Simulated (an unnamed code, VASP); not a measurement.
## Si8W3: VASP beside the unnamed code

```
Si W
1.0
     3.22920    3.22920    0.00000
    -3.22920    3.22920    0.00000
     0.00000    0.00000    7.86791
Si W
8 3
Direct
  0.99935 0.03321 0.34172
  0.00376 0.49550 0.83373
  0.49918 0.00047 0.83039
  0.47025 0.50037 0.34155
  0.00045 0.96702 0.65837
  0.99602 0.50420 0.16624
  0.50065 0.99887 0.16974
  0.52953 0.49910 0.65855
  0.99993 0.99977 0.00003
  0.49991 0.99974 0.50006
  0.49990 0.49971 0.00003
```

Alike in both runs: functional PBE; k mesh 4 × 4 × 3; occupations methfessel-paxton of order 1, width 0.1 eV; no spin polarisation.

The unnamed code relaxed the structure, and its values are those at the end. VASP's run is a single point on that final structure, the one shown.

|  | VASP | unnamed code |
| --- | --- | --- |
| version | VASP 6.6.1 | unnamed code |
| potentials or method | VASP PAW PBE potentials, release 64 (Si, W_sv) | plane-wave PAW DFT |
| plane-wave cutoff (eV) | 520 | 420 |
| valence electrons in the cell | 74 | 74 |

|  | VASP | unnamed code | unnamed code less VASP |
| --- | --- | --- | --- |
| rms of the force components (eV/Å) | 0.003 | 0.003 | +0.0003 |

Neither program's run includes spin-orbit coupling.

Time and hardware:

- unnamed code: 44 s of wall time on 2 threads of an AMD EPYC 7R13 (Zen 3), started by `dft run input.yaml --threads 2 --pin off --max-ram 20725MiB --backend cpu --events-out ev --progress --plain --runs-dir out`.

Each run was timed once on a shared host, so it is rough. The unnamed code's time covers its whole relaxation, of 13 steps. The unnamed code was a development build.
